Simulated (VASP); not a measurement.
**Li2TiO2: single point with PBE**

Li2TiO2:

```
CELL_PARAMETERS angstrom
-1.43130 1.43130 4.96718
1.43130 -1.43130 4.96718
1.43130 1.43130 -4.96718
ATOMIC_POSITIONS crystal
Li 0.75000 0.25000 0.50000
Li 0.25000 0.75000 0.50000
Ti 0.00000 0.00000 0.00000
O 0.37456 0.37456 0.00000
O 0.62544 0.62544 0.00000
```

The cell was generated, and may not be a known phase.

- Program: VASP 6.6.1
- Task: single point
- Functional: PBE
- Potentials or basis: VASP PAW PBE potentials, release 64 (Li_sv, Ti_sv, O)
- Cutoff: 750 eV
- k mesh: 18 × 18 × 18
- Occupations: gaussian, width 0.1 eV
- Spin: collinear spin
- Starting moments: [0.0, 0.0, 0.34, 0.0, 0.0] μB

| Quantity | Value |
| --- | --- |
| Pressure | 0.1 GPa |
| Largest force | 0.018 eV/Å |
| Net moment | 0.44 μB per cell |
| Site moments | Li +0.00; Ti +0.33; O +0.00 μB |
| Valence electrons inside the program's atomic spheres | Li 2.18; Ti 10.16; O 5.03 |

Forces in eV/Å, atoms in the order of the input:
```
Li   0.000  0.000  0.000
Li   0.000  0.000  0.000
Ti   0.000  0.000  0.000
O    0.000  0.000  0.018
O    0.000  0.000 -0.018
```

Levels at points of the mesh, in eV from the Fermi level:
Spin up:
```tsv
k point	band 11	band 12	band 13	band 14	band 15	band 16	band 17	band 18	band 19	band 20
(0.00, 0.00, 0.00)	-5.09	-4.32	-4.32	-3.99	-1.98	-0.30	1.75	1.84	2.09	2.09
(0.50, 0.00, 0.00)	-6.18	-4.90	-4.80	-4.02	-1.35	0.71	1.16	1.60	1.72	5.18
(0.50, 0.50, 0.00)	-6.88	-6.64	-6.46	-4.88	-0.91	1.66	2.04	2.05	2.67	2.87
(0.50, 0.50, 0.50)	-4.92	-4.90	-4.51	-4.51	-1.96	-1.02	1.75	2.13	2.13	2.58
```
Spin down:
| k point | band 12 | band 13 | band 14 | band 15 | band 16 | band 17 | band 18 | band 19 |
| --- | --- | --- | --- | --- | --- | --- | --- | --- |
| (0.00, 0.00, 0.00) | -4.32 | -4.32 | -3.97 | -1.90 | 0.47 | 2.02 | 2.07 | 2.22 |
| (0.50, 0.00, 0.00) | -4.88 | -4.77 | -4.03 | -0.89 | 0.83 | 1.31 | 1.95 | 2.03 |
| (0.50, 0.50, 0.00) | -6.63 | -6.45 | -4.84 | -0.22 | 1.97 | 2.14 | 2.16 | 2.79 |
| (0.50, 0.50, 0.50) | -4.87 | -4.50 | -4.50 | -1.87 | -0.28 | 2.02 | 2.26 | 2.26 |

It took 26 min on 4 MPI ranks on Oxide Virtual Turin-like Processor, with other jobs on the host, peak memory 1.4 GiB a rank.

Caveat: a moment this small can come from the mesh or the smearing.
